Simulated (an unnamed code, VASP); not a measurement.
**MgSi in VASP and in the unnamed code**

Contents of INCAR:

```
PREC = Accurate
ENCUT = 520
EDIFF = 1E-7
ISMEAR = -1
SIGMA = 0.05
LREAL = False
LASPH = True
NELM = 80
ALGO = Normal
ISIF = 2
LWAVE = False
LCHARG = False
GGA = PS
NBANDS = 10
```

File KPOINTS:

```
Automatic mesh
0
Gamma
  9 9 7
```

Contents of POSCAR:

```
MgSi
1.0
    2.8888739890      0.0000000000      0.0000000000
    0.0000000000      2.8888739890      0.0000000000
    0.0000000000      0.0000000000      4.0758863917
Si Mg
1 1
Direct
    0.5000000000      0.5000000000      0.5000000000
    0.0000000000      0.0000000000      0.0000000000
```

The input input.yaml:

```yaml
crystal:
  lattice:
    - [2.888873989, 0.0, 0.0]
    - [0.0, 2.888873989, 0.0]
    - [0.0, 0.0, 4.0758863917]
  atoms:
    - { symbol: Si, position: [0.5, 0.5, 0.5] }
    - { symbol: Mg, position: [0.0, 0.0, 0.0] }
kpoints:
  mp_grid: { grid: [9, 9, 7] }
scf:
  occupations: { method: fermi_dirac, width: 0.05 }
hamiltonian:
  xc: pbesol
  pseudopotentials: { kind: all_electron, lapw: { basis_error: 0.0005 } }
output:
  forces: true
  stress: true
  eigenvalues: true
```

Change from the starting cell: volume scaled by 0.98.

Alike in both runs: task single point; functional PBEsol; k mesh 9 × 9 × 7; occupations fermi-dirac, width 0.05 eV; no spin polarisation.

|  | VASP | unnamed code |
| --- | --- | --- |
| version | VASP 6.6.1 | unnamed code |
| potentials or method | VASP PAW PBE potentials, release 64 (Si, Mg), cutoff 520 eV | all-electron LAPW, scalar-relativistic |

The unnamed code gave:

- gap on the k mesh at the Fermi level (eV): none
- pressure (GPa): -0.3
- traceless stress, the component that is largest in VASP (GPa): -4.17

What did VASP give for the same quantities?

gap on the k mesh at the Fermi level (eV): none; pressure (GPa): -0.3; traceless stress, the component that is largest in VASP (GPa): -4.20.

VASP's potentials were made for PBE, not for PBEsol. A gap of «none» marks a metal or a gap that the smearing closes. The unnamed code ran all-electron here, and VASP with PAW potentials.

Run times:

- unnamed code: 4.1 s of wall time on 1 thread of an Arm Neoverse V2, started by `dft run input.yaml --threads 1 --pin off --max-ram 3072MiB --backend cpu --events-out ev --progress --plain --runs-dir out`.

Each run was timed once on a shared host, so it is rough. A run may also have computed things that aren't shown. The unnamed code was a development build.
